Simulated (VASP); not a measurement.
Runs of VASP 6.6.1 on Si. The structure is that of space group P6_3/mmc (No. 194), or close to it. The cells are those of the table. This isn't the form of Si at room conditions, which is diamond.

```tsv
cell	gap on the mesh (eV)	pressure (GPa)	largest force (eV/Å)
a = 3.831, b = 3.831, c = 6.290 Å, angles 90.0, 90.0, 120.0°, 4 atoms	0.27	-1.4	0.08
a = 3.831, b = 3.831, c = 6.333 Å, angles 90.0, 90.0, 120.0°, 4 atoms	(a)	(d)	0.01
a = 3.831, b = 3.831, c = 6.248 Å, angles 90.0, 90.0, 120.0°, 4 atoms	0.22	-0.7	0.16
a = 3.831, b = 3.831, c = 6.375 Å, angles 90.0, 90.0, 120.0°, 4 atoms	0.35	(b)	0.05
a = 3.831, b = 3.831, c = 6.459 Å, angles 90.0, 90.0, 120.0°, 4 atoms	0.43	-3.6	0.15
a = 3.831, b = 3.831, c = 6.417 Å, angles 90.0, 90.0, 120.0°, 4 atoms	(c)	-3.1	0.10
```

Alike in all rows: task single point; level LDA; potentials or basis VASP PAW LDA potentials, release 64 (Si); no spin polarisation; k mesh 10 × 10 × 6; cutoff (eV) 500; smearing methfessel-paxton 0.15 eV.

Problem. Fill in the values left out.

Solution. (a) 0.31; (b) -2.6; (c) 0.40; (d) -2.0.

Caveats: the cell stands under tension (at least some runs).

A k mesh can miss the band edges.

Cost: 6 timed runs behind this (LDA single point; inputs of 4 atoms) took 26 to 46 s of wall time each (median 32 s), on one MPI rank of Intel Xeon 8481C. Launch command: `mpirun -np 1 vasp_std > vasp.out`. The hosts were shared with other jobs.
